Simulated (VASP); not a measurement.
# Lu (Fd-3m) in VASP: further runs

Runs on Lu. Level: PBE. Tasks: single point.

All numbers are computed with VASP 6.6.1; they aren't measurements. Logs are shortened: lines on timing, memory, paths and dates and some standing lists are left out, and cuts for length are marked.

**1. The cell of the first run**

Symmetry: Fd-3m, No. 227, cubic system. The conventional cell has a = 7.304 Å, b = 7.304 Å, c = 7.304 Å, α = 90.00°, β = 90.00°, γ = 90.00°. Within 4.2 Å of Lu (site symmetry -43m) lie 4 Lu at 3.16 Å.

This isn't the form of Lu at room conditions, which is hcp.

**2. Single point, PBE (48.70 Å³/atom)**

The input, INCAR:

```
SYSTEM = Lu
ALGO = Normal
EDIFF = 1E-6
ENCUT = 520
GGA = PE
ISIF = 2
ISMEAR = -1
LASPH = .TRUE.
LCHARG = .FALSE.
LREAL = .FALSE.
LWAVE = .FALSE.
NBANDS = 32
NELM = 60
PREC = Accurate
SIGMA = 0.1
```

The input, KPOINTS:

```
k-points
0
G
  8 8 8
  0 0 0
```

The input, POSCAR:

```
Lu
1.0
    0.0000000000      3.6519049342      3.6519049342
    3.6519049342      0.0000000000      3.6519049342
    3.6519049342      3.6519049342      0.0000000000
Lu
2
Direct
    0.1250000000      0.1250000000      0.1250000000
    0.8750000000      0.8750000000      0.8750000000
```

Potentials or basis: VASP PAW PBE potentials, release 64 (Lu).

On the command line:

```sh
cat potpaw_PBE.64/Lu/POTCAR > POTCAR
mpirun -np 1 vasp_std > vasp.out
```

OUTCAR:

```text
SYSTEM = Lu
   EDIFF = 1E-6
   ENCUT = 520
   GGA = PE
   ISIF = 2
   ISMEAR = -1
   LASPH = .TRUE.
   LREAL = .FALSE.
   NELM = 60
   PREC = Accurate

 ion  position               nearest neighbor table
   1  0.125  0.125  0.125-   2 3.16   2 3.16   2 3.16   2 3.16
   2  0.875  0.875  0.875-   1 3.16   1 3.16   1 3.16   1 3.16

  LATTYP: Found a face centered cubic cell.
 ALAT       =     7.3038098684

  Lattice vectors:

 A1 = (   0.0000000000,   3.6519049342,   3.6519049342)
 A2 = (   3.6519049342,   0.0000000000,   3.6519049342)
 A3 = (   3.6519049342,   3.6519049342,   0.0000000000)

Analysis of symmetry for initial positions (statically):
=====================================================================
 Subroutine PRICEL returns:
 Original cell was already a primitive cell.

 Routine SETGRP: Setting up the symmetry group for a
 face centered cubic supercell.

 Subroutine GETGRP returns: Found 48 space group operations
 (whereof 12 operations were pure point group operations)
 out of a pool of 48 trial point group operations.

The static configuration has the point symmetry D_3d.
 The point group associated with its full space group is O_h .

Analysis of symmetry for dynamics (positions and initial velocities):
=====================================================================
 Subroutine PRICEL returns:
 Original cell was already a primitive cell.

 Routine SETGRP: Setting up the symmetry group for a
 face centered cubic supercell.

 Subroutine GETGRP returns: Found 48 space group operations
 (whereof 12 operations were pure point group operations)
 out of a pool of 48 trial point group operations.

The dynamic configuration has the point symmetry D_3d.
 The point group associated with its full space group is O_h .

 Subroutine INISYM returns: Found 48 space group operations
 (whereof 12 operations are pure point group operations),
 and found     1 'primitive' translations

----------------------------------------------------------------------------------------

                                     Primitive cell

  volume of cell :      97.4066

  direct lattice vectors                    reciprocal lattice vectors
     0.000000000  3.651904934  3.651904934    -0.136914846  0.136914846  0.136914846
     3.651904934  0.000000000  3.651904934     0.136914846 -0.136914846  0.136914846
     3.651904934  3.651904934  0.000000000     0.136914846  0.136914846 -0.136914846

  length of vectors
     5.164573486  5.164573486  5.164573486     0.237143469  0.237143469  0.237143469

  position of ions in fractional coordinates (direct lattice)
     0.125000000  0.125000000  0.125000000
     0.875000000  0.875000000  0.875000000

  ion indices of the primitive-cell ions
   primitive index   ion index
                 1           1
                 2           2

----------------------------------------------------------------------------------------

 KPOINTS: k-points

Automatic generation of k-mesh.
 Grid dimensions read from file:
 generate k-points for:    8    8    8

 Generating k-lattice:

  Cartesian coordinates                     Fractional coordinates (reciprocal lattice)
    -0.017114356  0.017114356  0.017114356     0.125000000  0.000000000  0.000000000
     0.017114356 -0.017114356  0.017114356     0.000000000  0.125000000  0.000000000
     0.017114356  0.017114356 -0.017114356     0.000000000  0.000000000  0.125000000

  Length of vectors
     0.029642934  0.029642934  0.029642934

  Shift w.r.t. Gamma in fractional coordinates (k-lattice)
     0.000000000  0.000000000  0.000000000

 Subroutine IBZKPT returns following result:
 ===========================================

 Found     29 irreducible k-points:

 Following reciprocal coordinates:
            Coordinates               Weight
  0.000000  0.000000  0.000000      1.000000
  0.125000  0.000000  0.000000      8.000000
  0.250000  0.000000  0.000000      8.000000
  0.375000  0.000000  0.000000      8.000000
  0.500000  0.000000  0.000000      4.000000
  0.125000  0.125000  0.000000      6.000000
[... 16 lines left out ...]
  0.500000  0.250000  0.125000     48.000000
 -0.375000  0.250000  0.125000     24.000000
 [... further k-points ...]
   k-points           NKPTS =     29   k-points in BZ     NKDIM =     29   number of bands    NBANDS=     32
   number of dos      NEDOS =    301   number of ions     NIONS =      2
   total plane-waves  NPLWV =  64000
   dimension x,y,z NGX =    40 NGY =   40 NGZ =   40
   dimension x,y,z NGXF=    80 NGYF=   80 NGZF=   80
   ions per type =               2
   NGX,Y,Z   is equivalent  to a cutoff of  12.88, 12.88, 12.88 a.u.
   NGXF,Y,Z  is equivalent  to a cutoff of  25.75, 25.75, 25.75 a.u.
 SYSTEM =  Lu
   PREC   = accura    normal or accurate (medium, high low for compatibility)
   ISTART =      0    job   : 0-new  1-cont  2-samecut
   ICHARG =      2    charge: 1-file 2-atom 10-const
   ISPIN  =      1    spin polarized calculation?
   LNONCOLLINEAR =      F non collinear calculations
   LSORBIT =      F    spin-orbit coupling
   LASPH  =      T    aspherical Exc in radial PAW
   ENCUT  =  520.0 eV  38.22 Ry    6.18 a.u.   9.60  9.60  9.60*2*pi/ulx,y,z
   NELM   =     60;   NELMIN=  2; NELMDL= -5     # of ELM steps
   EDIFF  = 0.1E-05   stopping-criterion for ELM
   LREAL  =      F    real-space projection
   EDIFFG = 0.1E-04   stopping-criterion for IOM
   NSW    =      0    number of steps for IOM
   IBRION =     -1    ionic relax: 0-MD 1-quasi-New 2-CG
   NFREE  =      0    steps in history (QN), initial steepest desc. (CG)
   ISIF   =      2    stress and relaxation
   ISYM   =      2    0-nonsym 1-usesym 2-fastsym
   POTIM  = 0.5000    time-step for ionic-motion
   TEBEG  =    0.0;   TEEND  =   0.0 temperature during run
   PSTRESS=    0.0 pullay stress
   NELECT =      50.0000    total number of electrons
   NUPDOWN=      -1.0000    fix difference up-down
   EMIN   =  10.00;   EMAX   =-10.00  energy-range for DOS
   EFERMI =   0.00;   METHOD = LEGACY
   ISMEAR =    -1;   SIGMA  =   0.10  broadening in eV -4-tet -1-fermi 0-gaus
   EFERMI_NEDOS =   21; number of points for ismear=-14 and -15
   IALGO  =     38    algorithm
   IMIX   =      4    mixing-type and parameters
     AMIX     =   0.40;   BMIX     =  1.00
     AMIX_MAG =   1.60;   BMIX_MAG =  1.00
  volume/ion in A,a.u.               =      48.70       328.67
  Fermi-wavevector in a.u.,A,eV,Ry     =   1.310797  2.477047 23.377370  1.718188
  Thomas-Fermi vector in A             =   2.441302
   LORBIT       =      0    0 simple, 1 ext, 2 COOP (PROOUT), +10 PAW based schemes
   GGA     = PE    functional components
   LHFCALC =     F    Hartree Fock is set to
   AEXX    =    0.0000 exact exchange contribution
   IVDW    =     0    specifies the selected vdW correction
   LEPSILON=     F    determine dielectric tensor
   LRPA    =     F    only Hartree local field effects (RPA)
 non-spin polarized calculation
  energy-cutoff  :      520.00
  volume of cell :       97.41
 maximum number of plane-waves:      2685
 NGX is ok and might be reduce to    40

 number of electron      50.0000013 magnetization

 Free energy of the ion-electron system (eV)
  ---------------------------------------------------
  ext. energy  EPLUGINS =         0.00000000
  ---------------------------------------------------
  free energy    TOTEN  =        -5.12005903 eV

  energy without entropy =       -4.96548554  energy(sigma->0) =       -5.04277229

 E-fermi :   0.1021     XC(G=0):  -8.2456

 val. band max:        0.0942226317   @ k =  -0.3750   0.2500   0.0000
 cond. band min:       0.1544434931   @ k =   0.5000   0.2500   0.1250
 fundamental gap:      0.0602208614
 Fermi energy:         0.1020630517

 k-point     1 :       0.0000    0.0000    0.0000
  band No.  band energies     occupation
      1     -57.0770      2.00000
      2     -57.0156      2.00000
      3     -27.8354      2.00000
      4     -27.8354      2.00000
      5     -27.8354      2.00000
      6     -27.5349      2.00000
[... 24 lines left out ...]
     31       1.9918      0.00000
     32       5.0908      0.00000

 k-point     2 :       0.1250    0.0000    0.0000
  band No.  band energies     occupation
      1     -57.0752      2.00000
      2     -57.0173      2.00000
      3     -27.8401      2.00000
      4     -27.8401      2.00000
      5     -27.8337      2.00000
      6     -27.5374      2.00000
[... 24 lines left out ...]
     31       1.9884      0.00000
     32       5.0414      0.00000

 k-point     3 :       0.2500    0.0000    0.0000
  band No.  band energies     occupation
      1     -57.0706      2.00000
      2     -57.0220      2.00000
      3     -27.8510      2.00000
      4     -27.8510      2.00000
      5     -27.8296      2.00000
      6     -27.5434      2.00000
[... 24 lines left out ...]
     31       2.0997      0.00000
     32       4.8528      0.00000

 k-point     4 :       0.3750    0.0000    0.0000
  band No.  band energies     occupation
      1     -57.0647      2.00000
      2     -57.0279      2.00000
      3     -27.8612      2.00000
      4     -27.8612      2.00000
      5     -27.8256      2.00000
      6     -27.5495      2.00000
[... 24 lines left out ...]
     31       2.4557      0.00000
     32       4.4642      0.00000

 k-point     5 :       0.5000    0.0000    0.0000
  band No.  band energies     occupation
      1     -57.0617      2.00000
      2     -57.0310      2.00000
      3     -27.8653      2.00000
      4     -27.8653      2.00000
      5     -27.8239      2.00000
      6     -27.5520      2.00000
[... 584 lines left out ...]
     31       2.4796      0.00000
     32       2.4796      0.00000

 k-point    22 :       0.3750    0.2500    0.1250
  band No.  band energies     occupation
      1     -57.0663      2.00000
      2     -57.0263      2.00000
      3     -27.8749      2.00000
      4     -27.8635      2.00000
      5     -27.7961      2.00000
      6     -27.5780      2.00000
[... 24 lines left out ...]
     31       2.2403      0.00000
     32       4.0874      0.00000

 k-point    23 :       0.5000    0.2500    0.1250
  band No.  band energies     occupation
      1     -57.0605      2.00000
      2     -57.0321      2.00000
      3     -27.8879      2.00000
      4     -27.8726      2.00000
      5     -27.7776      2.00000
      6     -27.5975      2.00000
[... 24 lines left out ...]
     31       2.6656      0.00000
     32       3.6246      0.00000

 k-point    24 :      -0.3750    0.2500    0.1250
  band No.  band energies     occupation
      1     -57.0572      2.00000
      2     -57.0355      2.00000
      3     -27.8925      2.00000
      4     -27.8768      2.00000
      5     -27.7688      2.00000
      6     -27.6066      2.00000
[... 24 lines left out ...]
     31       2.6641      0.00000
     32       3.8267      0.00000

 [... further k-points ...]

------------------------ aborting loop because EDIFF is reached ----------------------------------------

  FORCE on cell =-STRESS in cart. coord.  units (eV):
  Direction    XX          YY          ZZ          XY          YZ          ZX
  --------------------------------------------------------------------------------------
  -------------------------------------------------------------------------------------
  Total        0.3326438      0.3326438      0.3326438     -0.0000000      0.0000000      0.0000000
  in kB        5.4714391      5.4714391      5.4714391     -0.0000000      0.0000000      0.0000000
  external PRESSURE =       5.4714391 kB  Pullay stress =       0.0000000 kB

 VOLUME and BASIS-vectors are now :
 -----------------------------------------------------------------------------
  energy-cutoff  :      520.00
  volume of cell :       97.41
      direct lattice vectors                 reciprocal lattice vectors
     0.000000000  3.651904934  3.651904934    -0.136914846  0.136914846  0.136914846
     3.651904934  0.000000000  3.651904934     0.136914846 -0.136914846  0.136914846
     3.651904934  3.651904934  0.000000000     0.136914846  0.136914846 -0.136914846

 POSITION                                       TOTAL-FORCE (eV/Angst)
 -----------------------------------------------------------------------------------
      0.91298      0.91298      0.91298         0.000000     -0.000000      0.000000
      6.39083      6.39083      6.39083        -0.000000      0.000000     -0.000000
 -----------------------------------------------------------------------------------
    total drift:                                0.000000      0.000000     -0.000000

  FREE ENERGIE OF THE ION-ELECTRON SYSTEM (eV)
  ---------------------------------------------------
  free  energy   TOTEN  =        -5.1200590282 eV

  energy  without entropy=       -4.9654855426  energy(sigma->0) =       -5.04277229
```

Wall time 2.2 min (1 thread of Intel Xeon Platinum 8259CL at 2.50GHz (Skylake/Cascade Lake), shared host); peak memory 0.28 GiB.

Results:

```yaml
Free_energy: -5.1201 eV
Pressure: 0.5 GPa
Band_gap_on_the_k_mesh: zero (bands 25 and 26 overlap by 1.11 eV)
```

Levels at points of the mesh, in eV from the Fermi level:
| k point | band 20 | band 21 | band 22 | band 23 | band 24 | band 25 | band 26 | band 27 | band 28 | band 29 |
| --- | --- | --- | --- | --- | --- | --- | --- | --- | --- | --- |
| (0.00, 0.00, 0.00) | -5.79 | -5.79 | -5.79 | -4.50 | 0.37 | 0.37 | 0.49 | 0.49 | 0.49 | 1.89 |
| (0.50, 0.00, 0.00) | -5.81 | -5.80 | -5.80 | -2.88 | -0.96 | 0.27 | 0.29 | 0.29 | 0.69 | 0.69 |
| (0.50, 0.50, 0.00) | -5.80 | -5.80 | -5.80 | -1.49 | -1.49 | -0.56 | -0.56 | 0.85 | 0.85 | 2.30 |

Caveat: spin-orbit coupling is left out, which moves the levels of the heavy elements.

**3. Single point, PBE**

This run uses another cell than the first one, of 50.73 Å³/atom.

The input, INCAR:

```
SYSTEM = Lu
ALGO = Normal ; EDIFF = 1E-7
ENCUT = 520 ; GGA = PE
ISIF = 2 ; ISMEAR = -1
LASPH = .True. ; LCHARG = .True.
LELF = .True. ; LREAL = .False.
LVHAR = .True. ; LWAVE = .False.
NBANDS = 32 ; NELM = 60
PREC = Accurate ; SIGMA = 0.1
```

The input, KPOINTS:

```
k-points
0
Gamma
  8 8 8
  0 0 0
```

The input, POSCAR:

```
Lu
1.0
    0.0000000000      3.7019372464      3.7019372464
    3.7019372464      0.0000000000      3.7019372464
    3.7019372464      3.7019372464      0.0000000000
Lu
2
Direct
    0.1250000000      0.1250000000      0.1250000000
    0.8750000000      0.8750000000      0.8750000000
```

Potentials or basis: VASP PAW PBE potentials, release 64 (Lu).

On the command line:

```sh
cat potpaw_PBE.64/Lu/POTCAR > POTCAR
mpirun -np 1 vasp_std > vasp.out
```

OUTCAR:

```text
SYSTEM = Lu
   EDIFF = 1E-7
   ENCUT = 520
   GGA = PE
   ISIF = 2
   ISMEAR = -1
   LASPH = .True.
   LREAL = .False.
   NELM = 60
   PREC = Accurate

 ion  position               nearest neighbor table
   1  0.125  0.125  0.125-   2 3.21   2 3.21   2 3.21   2 3.21
   2  0.875  0.875  0.875-   1 3.21   1 3.21   1 3.21   1 3.21

  LATTYP: Found a face centered cubic cell.
 ALAT       =     7.4038744928

  Lattice vectors:

 A1 = (   0.0000000000,   3.7019372464,   3.7019372464)
[... 1027 lines left out ...]
------------------------ aborting loop because EDIFF is reached ----------------------------------------

  FORCE on cell =-STRESS in cart. coord.  units (eV):
  Direction    XX          YY          ZZ          XY          YZ          ZX
  --------------------------------------------------------------------------------------
  -------------------------------------------------------------------------------------
  Total        0.0293235      0.0293235      0.0293235      0.0000000      0.0000000     -0.0000000
  in kB        0.4630297      0.4630297      0.4630297      0.0000000      0.0000000     -0.0000000
  external PRESSURE =       0.4630297 kB  Pullay stress =       0.0000000 kB

 VOLUME and BASIS-vectors are now :
 -----------------------------------------------------------------------------
  energy-cutoff  :      520.00
  volume of cell :      101.47
      direct lattice vectors                 reciprocal lattice vectors
     0.000000000  3.701937246  3.701937246    -0.135064418  0.135064418  0.135064418
     3.701937246  0.000000000  3.701937246     0.135064418 -0.135064418  0.135064418
     3.701937246  3.701937246  0.000000000     0.135064418  0.135064418 -0.135064418

 POSITION                                       TOTAL-FORCE (eV/Angst)
 -----------------------------------------------------------------------------------
      0.92548      0.92548      0.92548        -0.000000     -0.000000     -0.000000
      6.47839      6.47839      6.47839         0.000000      0.000000      0.000000
 -----------------------------------------------------------------------------------
    total drift:                                0.000000      0.000000     -0.000000

  FREE ENERGIE OF THE ION-ELECTRON SYSTEM (eV)
  ---------------------------------------------------
  free  energy   TOTEN  =        -5.1282746531 eV

  energy  without entropy=       -4.9682494201  energy(sigma->0) =       -5.04826204
```

OSZICAR:

```text
N       E                     dE             d eps       ncg     rms          rms(c)
DAV:   1     0.320450026657E+03    0.32045E+03   -0.20077E+04  2616   0.489E+03
DAV:   2     0.347153704858E+02   -0.28573E+03   -0.27506E+03  2136   0.637E+02
DAV:   3    -0.513700677673E+00   -0.35229E+02   -0.34343E+02  2688   0.132E+02
DAV:   4    -0.502312277672E+01   -0.45094E+01   -0.44016E+01  2848   0.305E+01
DAV:   5    -0.520235997066E+01   -0.17924E+00   -0.17903E+00  2864   0.598E+00    0.278E+00
DAV:   6    -0.513554126173E+01    0.66819E-01   -0.27887E-01  3064   0.450E+00    0.115E+00
DAV:   7    -0.512608694269E+01    0.94543E-02   -0.59064E-02  2976   0.106E+00    0.274E-01
DAV:   8    -0.512746583474E+01   -0.13789E-02   -0.68737E-03  2832   0.694E-01    0.139E-01
DAV:   9    -0.512826596527E+01   -0.80013E-03   -0.14170E-03  2504   0.192E-01    0.184E-02
DAV:  10    -0.512827580976E+01   -0.98445E-05   -0.21534E-04  2744   0.720E-02    0.226E-02
DAV:  11    -0.512827516528E+01    0.64448E-06   -0.37655E-05  2504   0.317E-02    0.770E-03
DAV:  12    -0.512827450711E+01    0.65817E-06   -0.73123E-06  2744   0.218E-02    0.176E-03
DAV:  13    -0.512827462421E+01   -0.11710E-06   -0.36325E-07  2112   0.264E-03    0.503E-04
DAV:  14    -0.512827465312E+01   -0.28909E-07   -0.36862E-08  1400   0.160E-03
   1 F= -.51282747E+01 E0= -.50482620E+01  d E =-.160025E+00
```

stdout:

```text
POSCAR found type information on POSCAR Lu
 POSCAR found :  1 types and       2 ions
 scaLAPACK will be used
 LDA part: xc-table for (Slater+PW92), standard interpolation
 POSCAR, INCAR and KPOINTS ok, starting setup
 FFT: planning ... GRIDC
 FFT: planning ... GRID_SOFT
 FFT: planning ... GRID
 WAVECAR not read
 entering main loop
```

Wall time 2.7 min (1 thread of Intel Xeon Platinum 8259CL at 2.50GHz (Skylake/Cascade Lake), shared host); peak memory 0.28 GiB.

What came out:

| Quantity | Value |
| --- | --- |
| Free energy | -5.1283 eV |
| Pressure | 0.0 GPa |
| Band gap on the k mesh | zero (bands 25 and 26 overlap by 1.02 eV) |

Caveat: spin-orbit coupling is left out, which moves the levels of the heavy elements.

[end of part 1 of 2]

The gap in the log of VASP goes by the Fermi energy; the results here count the filled bands.